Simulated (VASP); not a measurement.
# YPt3 (Pm-3m) in VASP: single point with LDA

Aim: the single point of YPt3 with LDA.

Everything below comes from runs of VASP 6.6.1. Logs are shortened: lines on timing, memory, paths and dates and some standing lists are left out, and cuts for length are marked.

## 1. The cell of the first run

Symmetry: Pm-3m, No. 221, cubic system. The conventional cell has a = 4.031 Å, b = 4.031 Å, c = 4.031 Å, α = 90.00°, β = 90.00°, γ = 90.00°. Y (site symmetry m-3m) has 12 Pt at 2.85 Å within 3.8 Å. Within 3.8 Å of Pt (site symmetry 4/mmm) lie 4 Y at 2.85 Å and 8 Pt at 2.85 Å.

## 2. Single point, LDA

INCAR reads:

```
ALGO = Normal ; EDIFF = 1E-6
ENCUT = 500 ; GGA_COMPAT = F
ISIF = 2 ; ISMEAR = 0
LASPH = T ; LCHARG = T
LELF = T ; LREAL = F
LVHAR = T ; LWAVE = F
NBANDS = 28 ; NELM = 120
PREC = Accurate ; SIGMA = 0.05
```

KPOINTS reads:

```
k-points
0
Gamma
  4 4 4
```

POSCAR reads:

```
YPt3
1.0
    4.0309400190      0.0000000000      0.0000000000
    0.0000000000      4.0309400190      0.0000000000
    0.0000000000      0.0000000000      4.0309400190
Y Pt
1 3
Direct
    0.0000000000      0.0000000000      0.0000000000
    0.0000000000      0.5000000000      0.5000000000
    0.5000000000      0.0000000000      0.5000000000
    0.5000000000      0.5000000000      0.0000000000
```

Potentials or basis: VASP PAW LDA potentials, release 64 (Y_sv, Pt).

The run is started by

```console
$ cat potpaw_LDA.64/Y_sv/POTCAR potpaw_LDA.64/Pt/POTCAR > POTCAR
$ mpirun -np 1 vasp_std > vasp.out
```

OUTCAR:

```text
EDIFF = 1E-6
   ENCUT = 500
   ISIF = 2
   ISMEAR = 0
   LASPH = T
   LREAL = F
   NELM = 120
   PREC = Accurate

 ion  position               nearest neighbor table
   1  0.000  0.000  0.000-   2 2.85   3 2.85   4 2.85   2 2.85   3 2.85   2 2.85   4 2.85   2 2.85
                             3 2.85   4 2.85   3 2.85   4 2.85
   2  0.000  0.500  0.500-   1 2.85   3 2.85   4 2.85   1 2.85   4 2.85   1 2.85   3 2.85   1 2.85
                             3 2.85   4 2.85   4 2.85   3 2.85
   3  0.500  0.000  0.500-   1 2.85   2 2.85   4 2.85   1 2.85   4 2.85   2 2.85   4 2.85   4 2.85
                             1 2.85   2 2.85   1 2.85   2 2.85
   4  0.500  0.500  0.000-   1 2.85   2 2.85   3 2.85   2 2.85   3 2.85   1 2.85   3 2.85   3 2.85
                             1 2.85   2 2.85   2 2.85   1 2.85

  LATTYP: Found a simple cubic cell.
 ALAT       =     4.0309400190

  Lattice vectors:

 A1 = (   4.0309400190,   0.0000000000,   0.0000000000)
 A2 = (   0.0000000000,   4.0309400190,   0.0000000000)
 A3 = (   0.0000000000,   0.0000000000,   4.0309400190)

Analysis of symmetry for initial positions (statically):
=====================================================================
 Subroutine PRICEL returns:
 Original cell was already a primitive cell.

 Routine SETGRP: Setting up the symmetry group for a
 simple cubic supercell.

 Subroutine GETGRP returns: Found 48 space group operations
 (whereof 48 operations were pure point group operations)
 out of a pool of 48 trial point group operations.

The static configuration has the point symmetry O_h .

Analysis of symmetry for dynamics (positions and initial velocities):
=====================================================================
 Subroutine PRICEL returns:
 Original cell was already a primitive cell.

 Routine SETGRP: Setting up the symmetry group for a
 simple cubic supercell.

 Subroutine GETGRP returns: Found 48 space group operations
 (whereof 48 operations were pure point group operations)
 out of a pool of 48 trial point group operations.

The dynamic configuration has the point symmetry O_h .

 Subroutine INISYM returns: Found 48 space group operations
 (whereof 48 operations are pure point group operations),
 and found     1 'primitive' translations

----------------------------------------------------------------------------------------

                                     Primitive cell

[... 71 lines left out ...]
   ISTART =      0    job   : 0-new  1-cont  2-samecut
   ICHARG =      2    charge: 1-file 2-atom 10-const
   ISPIN  =      1    spin polarized calculation?
   LNONCOLLINEAR =      F non collinear calculations
   LSORBIT =      F    spin-orbit coupling
   LASPH  =      T    aspherical Exc in radial PAW
   ENCUT  =  500.0 eV  36.75 Ry    6.06 a.u.   7.35  7.35  7.35*2*pi/ulx,y,z
   NELM   =    120;   NELMIN=  2; NELMDL= -5     # of ELM steps
   EDIFF  = 0.1E-05   stopping-criterion for ELM
   LREAL  =      F    real-space projection
[... 7 lines left out ...]
   TEBEG  =    0.0;   TEEND  =   0.0 temperature during run
   PSTRESS=    0.0 pullay stress
   NELECT =      41.0000    total number of electrons
   NUPDOWN=      -1.0000    fix difference up-down
   EMIN   =  10.00;   EMAX   =-10.00  energy-range for DOS
   EFERMI =   0.00;   METHOD = LEGACY
   ISMEAR =     0;   SIGMA  =   0.05  broadening in eV -4-tet -1-fermi 0-gaus
   EFERMI_NEDOS =   21; number of points for ismear=-14 and -15
   IALGO  =     38    algorithm
   IMIX   =      4    mixing-type and parameters
     AMIX     =   0.40;   BMIX     =  1.00
     AMIX_MAG =   1.60;   BMIX_MAG =  1.00
  volume/ion in A,a.u.               =      16.37       110.50
  Fermi-wavevector in a.u.,A,eV,Ry     =   1.400436  2.646439 26.684013  1.961220
  Thomas-Fermi vector in A             =   2.523396
   LORBIT       =      0    0 simple, 1 ext, 2 COOP (PROOUT), +10 PAW based schemes
   GGA     = CA    functional components
   LHFCALC =     F    Hartree Fock is set to
   AEXX    =    0.0000 exact exchange contribution
   IVDW    =     0    specifies the selected vdW correction
   LEPSILON=     F    determine dielectric tensor
   LRPA    =     F    only Hartree local field effects (RPA)
 non-spin polarized calculation
 Gauss-broadening in eV      SIGMA  =   0.05
  energy-cutoff  :      500.00
  volume of cell :       65.50
 maximum number of plane-waves:      1743
 NGX is ok and might be reduce to    30

 number of electron      41.0000000 magnetization

 Free energy of the ion-electron system (eV)
  ---------------------------------------------------
  ext. energy  EPLUGINS =         0.00000000
  ---------------------------------------------------
  free energy    TOTEN  =       -33.51603046 eV

  energy without entropy =      -33.51293569  energy(sigma->0) =      -33.51448308

 E-fermi :   9.0006     XC(G=0): -13.0869

 val. band max:        8.9798300228   @ k =   0.5000   0.5000   0.5000
 cond. band min:       9.0976612583   @ k =   0.2500   0.2500   0.2500
 fundamental gap:      0.1178312355
 Fermi energy:         9.0006036995

 k-point     1 :       0.0000    0.0000    0.0000
  band No.  band energies     occupation
      1     -31.9708      2.00000
      2     -12.2261      2.00000
      3     -12.2261      2.00000
      4     -12.2261      2.00000
      5       0.4165      2.00000
      6       2.9894      2.00000
[... 299 lines left out ...]
     27      15.2461      0.00000
     28      15.2461      0.00000

------------------------ aborting loop because EDIFF is reached ----------------------------------------

  FORCE on cell =-STRESS in cart. coord.  units (eV):
  Direction    XX          YY          ZZ          XY          YZ          ZX
  --------------------------------------------------------------------------------------
  -------------------------------------------------------------------------------------
  Total        0.3138012      0.3138012      0.3138012      0.0000000     -0.0000000      0.0000000
  in kB        7.6761977      7.6761977      7.6761977      0.0000000     -0.0000000      0.0000000
  external PRESSURE =       7.6761977 kB  Pullay stress =       0.0000000 kB

 VOLUME and BASIS-vectors are now :
 -----------------------------------------------------------------------------
  energy-cutoff  :      500.00
  volume of cell :       65.50
      direct lattice vectors                 reciprocal lattice vectors
     4.030940019  0.000000000  0.000000000     0.248081092  0.000000000  0.000000000
     0.000000000  4.030940019  0.000000000     0.000000000  0.248081092  0.000000000
     0.000000000  0.000000000  4.030940019     0.000000000  0.000000000  0.248081092

 POSITION                                       TOTAL-FORCE (eV/Angst)
 -----------------------------------------------------------------------------------
      0.00000      0.00000      0.00000         0.000000      0.000000      0.000000
      0.00000      2.01547      2.01547         0.000000      0.000000      0.000000
      2.01547      0.00000      2.01547         0.000000      0.000000      0.000000
      2.01547      2.01547      0.00000         0.000000      0.000000      0.000000
 -----------------------------------------------------------------------------------
    total drift:                                0.000000      0.000000     -0.000000

  FREE ENERGIE OF THE ION-ELECTRON SYSTEM (eV)
  ---------------------------------------------------
  free  energy   TOTEN  =       -33.5160304604 eV

  energy  without entropy=      -33.5129356939  energy(sigma->0) =      -33.51448308
```

It took 28 s on 1 thread of Intel Xeon (Emerald Rapids), shared host; peak memory 0.16 GiB.

Results:

* Free energy: -33.5160 eV
* Pressure: 0.8 GPa
* Band gap on the k mesh: zero (an odd number of electrons rules out a gap without spin polarisation)

Levels at points of the mesh, in eV from the Fermi level:
```csv
k point,band 17,band 18,band 19,band 20,band 21,band 22,band 23,band 24
"(0.00, 0.00, 0.00)",-0.09,0.41,0.41,0.41,2.95,2.95,2.95,4.18
"(0.50, 0.00, 0.00)",-1.98,-1.88,-1.88,-0.79,0.41,2.27,2.27,3.53
"(0.50, 0.50, 0.00)",-2.23,-2.23,-1.72,-1.57,-1.13,1.94,1.94,3.28
"(0.50, 0.50, 0.50)",-0.26,-0.02,-0.02,-0.02,1.44,1.44,1.44,2.82
```

Caveat: the k points lie up to 0.39 Å⁻¹ apart, too coarse for converged energies and pressures of a metal; spin-orbit coupling is left out, which moves the levels of the heavy elements.

The gap in the log of VASP goes by the Fermi energy; the results here count the filled bands.